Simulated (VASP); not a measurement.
# TiSi2 (Cmcm) in VASP: single point with PBEsol

Aim: the single point of TiSi2 with PBEsol.

Everything below comes from runs of VASP 6.6.1. Logs are shortened: lines on timing, memory, paths and dates and some standing lists are left out, and cuts for length are marked.

## 1. The cell of the first run

The structure is orthorhombic, space group Cmcm (No. 63). Conventional cell: a = 3.517 Å, b = 13.347 Å, c = 3.556 Å, α = 90.00°, β = 90.00°, γ = 90.00°. Ti (site symmetry m2m) has 10 Si at 2.56 to 2.79 Å and 6 Ti at 3.26 to 3.56 Å within 3.6 Å. Within 3.2 Å of Si (site symmetry m2m) lie 6 Si at 2.39 to 3.10 Å and 6 Ti at 2.56 to 2.79 Å. Si (site symmetry m2m) has 8 Si at 2.50 to 3.10 Å and 4 Ti at 2.64 to 2.65 Å within 3.3 Å.

## 2. Single point, PBEsol

File INCAR:

```
PREC = Accurate
ENCUT = 520
EDIFF = 1E-6
ISMEAR = 0
SIGMA = 0.1
LREAL = False
LASPH = True
NELM = 60
ALGO = Normal
ISIF = 2
LWAVE = False
LCHARG = True
GGA = PS
LELF = True
LVHAR = True
NBANDS = 29
```

File KPOINTS:

```
regular mesh
0
Gamma
  10 10 10
```

File POSCAR:

```
TiSi2
1.0
    1.7586386676     -6.6736470379      0.0000000000
    1.7586386676      6.6736470379      0.0000000000
    0.0000000000      0.0000000000      3.5555857143
Ti Si
2 4
Direct
    0.8975267056      0.1024732944      0.7500000000
    0.1024732944      0.8975267056      0.2500000000
    0.5600121476      0.4399878524      0.7500000000
    0.4399878524      0.5600121476      0.2500000000
    0.2497284079      0.7502715921      0.7500000000
    0.7502715921      0.2497284079      0.2500000000
```

Potentials or basis: VASP PAW PBE potentials, release 64 (Ti_sv, Si).

Started as:

```sh
> cat potpaw_PBE.64/Ti_sv/POTCAR potpaw_PBE.64/Si/POTCAR > POTCAR
> mpirun -np 1 vasp_std > vasp.out
```

OUTCAR:

```text
PREC = Accurate
   ENCUT = 520
   EDIFF = 1E-6
   ISMEAR = 0
   LREAL = False
   LASPH = True
   NELM = 60
   ISIF = 2
   GGA = PS

 ion  position               nearest neighbor table
   1  0.898  0.102  0.750-   4 2.56   4 2.56   4 2.56   4 2.56   5 2.64   5 2.64   6 2.65   6 2.65
                             3 2.79   3 2.79
   2  0.102  0.898  0.250-   3 2.56   3 2.56   3 2.56   3 2.56   6 2.64   6 2.64   5 2.65   5 2.65
                             4 2.79   4 2.79
   3  0.560  0.440  0.750-   4 2.39   4 2.39   2 2.56   2 2.56   2 2.56   2 2.56   1 2.79   1 2.79
                             5 3.08   5 3.08   6 3.10   6 3.10
   4  0.440  0.560  0.250-   3 2.39   3 2.39   1 2.56   1 2.56   1 2.56   1 2.56   2 2.79   2 2.79
                             6 3.08   6 3.08   5 3.10   5 3.10
   5  0.250  0.750  0.750-   6 2.50   6 2.50   6 2.50   6 2.50   1 2.64   1 2.64   2 2.65   2 2.65
                             3 3.08   3 3.08   4 3.10   4 3.10
   6  0.750  0.250  0.250-   5 2.50   5 2.50   5 2.50   5 2.50   2 2.64   2 2.64   1 2.65   1 2.65
                             4 3.08   4 3.08   3 3.10   3 3.10

  LATTYP: Found a base centered orthorhombic cell.
 ALAT       =     3.5172773352
 B/A-ratio  =     3.7947801108
 C/A-ratio  =     1.0108914866

  Lattice vectors:

 A1 = (   1.7586386676,  -6.6736470379,   0.0000000000)
 A2 = (   1.7586386676,   6.6736470379,   0.0000000000)
 A3 = (   0.0000000000,   0.0000000000,   3.5555857143)

Analysis of symmetry for initial positions (statically):
=====================================================================
 Subroutine PRICEL returns:
 Original cell was already a primitive cell.

 Routine SETGRP: Setting up the symmetry group for a
 base centered orthorhombic supercell.

 Subroutine GETGRP returns: Found  8 space group operations
 (whereof  4 operations were pure point group operations)
 out of a pool of  8 trial point group operations.

The static configuration has the point symmetry C_2h.
 The point group associated with its full space group is D_2h.

Analysis of symmetry for dynamics (positions and initial velocities):
=====================================================================
 Subroutine PRICEL returns:
 Original cell was already a primitive cell.

 Routine SETGRP: Setting up the symmetry group for a
 base centered orthorhombic supercell.

 Subroutine GETGRP returns: Found  8 space group operations
 (whereof  4 operations were pure point group operations)
 out of a pool of  8 trial point group operations.

The dynamic configuration has the point symmetry C_2h.
 The point group associated with its full space group is D_2h.

 Subroutine INISYM returns: Found  8 space group operations
 (whereof  4 operations are pure point group operations),
 and found     1 'primitive' translations

----------------------------------------------------------------------------------------

                                     Primitive cell

  volume of cell :      83.4605

  direct lattice vectors                    reciprocal lattice vectors
     1.758638668 -6.673647038  0.000000000     0.284310819 -0.074921553  0.000000000
     1.758638668  6.673647038  0.000000000     0.284310819  0.074921553  0.000000000
     0.000000000  0.000000000  3.555585714     0.000000000  0.000000000  0.281247614

  length of vectors
     6.901476273  6.901476273  3.555585714     0.294016804  0.294016804  0.281247614

  position of ions in fractional coordinates (direct lattice)
     0.897526706  0.102473294  0.750000000
     0.102473294  0.897526706  0.250000000
     0.560012148  0.439987852  0.750000000
     0.439987852  0.560012148  0.250000000
     0.249728408  0.750271592  0.750000000
     0.750271592  0.249728408  0.250000000

  ion indices of the primitive-cell ions
   primitive index   ion index
                 1           1
                 2           2
                 3           3
                 4           4
                 5           5
                 6           6

----------------------------------------------------------------------------------------

 KPOINTS: regular mesh

Automatic generation of k-mesh.
 Grid dimensions read from file:
 generate k-points for:   10   10   10

 Generating k-lattice:

  Cartesian coordinates                     Fractional coordinates (reciprocal lattice)
     0.028431082 -0.007492155  0.000000000     0.100000000 -0.000000000  0.000000000
     0.028431082  0.007492155  0.000000000    -0.000000000  0.100000000  0.000000000
     0.000000000  0.000000000  0.028124761     0.000000000  0.000000000  0.100000000

  Length of vectors
     0.029401680  0.029401680  0.028124761

  Shift w.r.t. Gamma in fractional coordinates (k-lattice)
     0.000000000  0.000000000  0.000000000

 Subroutine IBZKPT returns following result:
 ===========================================

 Found    186 irreducible k-points:

 Following reciprocal coordinates:
            Coordinates               Weight
  0.000000  0.000000  0.000000      1.000000
  0.100000  0.000000  0.000000      4.000000
  0.200000  0.000000  0.000000      4.000000
  0.300000  0.000000  0.000000      4.000000
  0.400000  0.000000  0.000000      4.000000
  0.500000  0.000000  0.000000      2.000000
[... 16 lines left out ...]
  0.300000  0.300000  0.000000      2.000000
  0.400000  0.300000  0.000000      4.000000
 [... further k-points ...]
   k-points           NKPTS =    186   k-points in BZ     NKDIM =    186   number of bands    NBANDS=     29
   number of dos      NEDOS =    301   number of ions     NIONS =      6
   total plane-waves  NPLWV =  81648
   dimension x,y,z NGX =    54 NGY =   54 NGZ =   28
   dimension x,y,z NGXF=   108 NGYF=  108 NGZF=   56
   ions per type =               2   4
   NGX,Y,Z   is equivalent  to a cutoff of  13.01, 13.01, 13.09 a.u.
   NGXF,Y,Z  is equivalent  to a cutoff of  26.02, 26.02, 26.18 a.u.
 SYSTEM =  unknown system
   PREC   = accura    normal or accurate (medium, high low for compatibility)
   ISTART =      0    job   : 0-new  1-cont  2-samecut
   ICHARG =      2    charge: 1-file 2-atom 10-const
   ISPIN  =      1    spin polarized calculation?
   LNONCOLLINEAR =      F non collinear calculations
   LSORBIT =      F    spin-orbit coupling
   LASPH  =      T    aspherical Exc in radial PAW
   ENCUT  =  520.0 eV  38.22 Ry    6.18 a.u.  12.83 12.83  6.61*2*pi/ulx,y,z
   NELM   =     60;   NELMIN=  2; NELMDL= -5     # of ELM steps
   EDIFF  = 0.1E-05   stopping-criterion for ELM
   LREAL  =      F    real-space projection
   EDIFFG = 0.1E-04   stopping-criterion for IOM
   NSW    =      0    number of steps for IOM
   IBRION =     -1    ionic relax: 0-MD 1-quasi-New 2-CG
   NFREE  =      0    steps in history (QN), initial steepest desc. (CG)
   ISIF   =      2    stress and relaxation
   ISYM   =      2    0-nonsym 1-usesym 2-fastsym
   POTIM  = 0.5000    time-step for ionic-motion
   TEBEG  =    0.0;   TEEND  =   0.0 temperature during run
   PSTRESS=    0.0 pullay stress
   NELECT =      40.0000    total number of electrons
   NUPDOWN=      -1.0000    fix difference up-down
   EMIN   =  10.00;   EMAX   =-10.00  energy-range for DOS
   EFERMI =   0.00;   METHOD = LEGACY
   ISMEAR =     0;   SIGMA  =   0.10  broadening in eV -4-tet -1-fermi 0-gaus
   EFERMI_NEDOS =   21; number of points for ismear=-14 and -15
   IALGO  =     38    algorithm
   IMIX   =      4    mixing-type and parameters
     AMIX     =   0.40;   BMIX     =  1.00
     AMIX_MAG =   1.60;   BMIX_MAG =  1.00
  volume/ion in A,a.u.               =      13.91        93.87
  Fermi-wavevector in a.u.,A,eV,Ry     =   1.281153  2.421029 22.331980  1.641354
  Thomas-Fermi vector in A             =   2.413540
   LORBIT       =      0    0 simple, 1 ext, 2 COOP (PROOUT), +10 PAW based schemes
   GGA     = PS    functional components
   LHFCALC =     F    Hartree Fock is set to
   AEXX    =    0.0000 exact exchange contribution
   IVDW    =     0    specifies the selected vdW correction
   LEPSILON=     F    determine dielectric tensor
   LRPA    =     F    only Hartree local field effects (RPA)
 non-spin polarized calculation
 Gauss-broadening in eV      SIGMA  =   0.10
  energy-cutoff  :      520.00
  volume of cell :       83.46
 maximum number of plane-waves:      2283
 NGX is ok and might be reduce to    54

 number of electron      40.0000001 magnetization

 Free energy of the ion-electron system (eV)
  ---------------------------------------------------
  ext. energy  EPLUGINS =         0.00000000
  ---------------------------------------------------
  free energy    TOTEN  =       -43.69596363 eV

  energy without entropy =      -43.68822402  energy(sigma->0) =      -43.69209382

 E-fermi :  10.7086     XC(G=0): -11.8197

 val. band max:       10.7084302088   @ k =   0.4000   0.0000   0.0000
 cond. band min:      10.7268343055   @ k =   0.5000   0.5000   0.4000
 fundamental gap:      0.0184040968
 Fermi energy:        10.7086099572

 k-point     1 :       0.0000    0.0000    0.0000
  band No.  band energies     occupation
      1     -45.8006      2.00000
      2     -45.7891      2.00000
      3     -22.2642      2.00000
      4     -22.2274      2.00000
      5     -22.2248      2.00000
      6     -22.2093      2.00000
[... 21 lines left out ...]
     28      13.7667      0.00000
     29      13.9380      0.00000

 k-point     2 :       0.1000    0.0000    0.0000
  band No.  band energies     occupation
      1     -45.8002      2.00000
      2     -45.7887      2.00000
      3     -22.2628      2.00000
      4     -22.2327      2.00000
      5     -22.2266      2.00000
      6     -22.2165      2.00000
[... 21 lines left out ...]
     28      13.8512      0.00000
     29      13.8955      0.00000

 k-point     3 :       0.2000    0.0000    0.0000
  band No.  band energies     occupation
      1     -45.7989      2.00000
      2     -45.7875      2.00000
      3     -22.2594      2.00000
      4     -22.2532      2.00000
      5     -22.2352      2.00000
      6     -22.2246      2.00000
[... 638 lines left out ...]
      5     -22.2488      2.00000
      6     -22.2200      2.00000
[... 21 lines left out ...]
     28      13.9397      0.00000
     29      14.0584      0.00000

 k-point    24 :       0.4000    0.3000    0.0000
  band No.  band energies     occupation
      1     -45.7973      2.00000
      2     -45.7862      2.00000
      3     -22.2800      2.00000
      4     -22.2581      2.00000
      5     -22.2506      2.00000
      6     -22.2218      2.00000
[... 21 lines left out ...]
     28      14.1360      0.00000
     29      14.2018      0.00000

 [... further k-points ...]

------------------------ aborting loop because EDIFF is reached ----------------------------------------

  FORCE on cell =-STRESS in cart. coord.  units (eV):
  Direction    XX          YY          ZZ          XY          YZ          ZX
  --------------------------------------------------------------------------------------
  -------------------------------------------------------------------------------------
  Total        0.0440102      0.0224726      0.0541897      0.0000000     -0.0000000      0.0000000
  in kB        0.8448560      0.4314029      1.0402698      0.0000000     -0.0000000      0.0000000
  external PRESSURE =       0.7721762 kB  Pullay stress =       0.0000000 kB

 VOLUME and BASIS-vectors are now :
 -----------------------------------------------------------------------------
  energy-cutoff  :      520.00
  volume of cell :       83.46
      direct lattice vectors                 reciprocal lattice vectors
     1.758638668 -6.673647038  0.000000000     0.284310819 -0.074921553  0.000000000
     1.758638668  6.673647038  0.000000000     0.284310819  0.074921553  0.000000000
     0.000000000  0.000000000  3.555585714     0.000000000  0.000000000  0.281247614

 POSITION                                       TOTAL-FORCE (eV/Angst)
 -----------------------------------------------------------------------------------
      1.75864     -5.30591      2.66669         0.000000      0.000260      0.000000
      1.75864      5.30591      0.88890         0.000000     -0.000260     -0.000000
      1.75864     -0.80100      2.66669         0.000000      0.002633     -0.000000
      1.75864      0.80100      0.88890         0.000000     -0.002633     -0.000000
      1.75864      3.34045      2.66669         0.000000      0.000458      0.000000
      1.75864     -3.34045      0.88890         0.000000     -0.000458     -0.000000
 -----------------------------------------------------------------------------------
    total drift:                                0.000000     -0.000000      0.000000

  FREE ENERGIE OF THE ION-ELECTRON SYSTEM (eV)
  ---------------------------------------------------
  free  energy   TOTEN  =       -43.6959636297 eV

  energy  without entropy=      -43.6882240184  energy(sigma->0) =      -43.69209382
```

It took 9.4 min on 1 thread of AMD EPYC 7R13 (Zen 3), shared host; peak memory 0.5 GiB.

What came out:

* Free energy: -43.6960 eV
* Pressure: 0.1 GPa
* Band gap on the k mesh: zero (bands 20 and 21 overlap by 1.01 eV)

Forces in eV/Å, atoms in the order of the input:
```
Ti   0.000  0.000  0.000
Ti   0.000  0.000  0.000
Si   0.000  0.003  0.000
Si   0.000 -0.003  0.000
Si   0.000  0.000  0.000
Si   0.000  0.000  0.000
```

Caveat: the PAW data sets were made with another functional, which shifts forces and pressure a little.
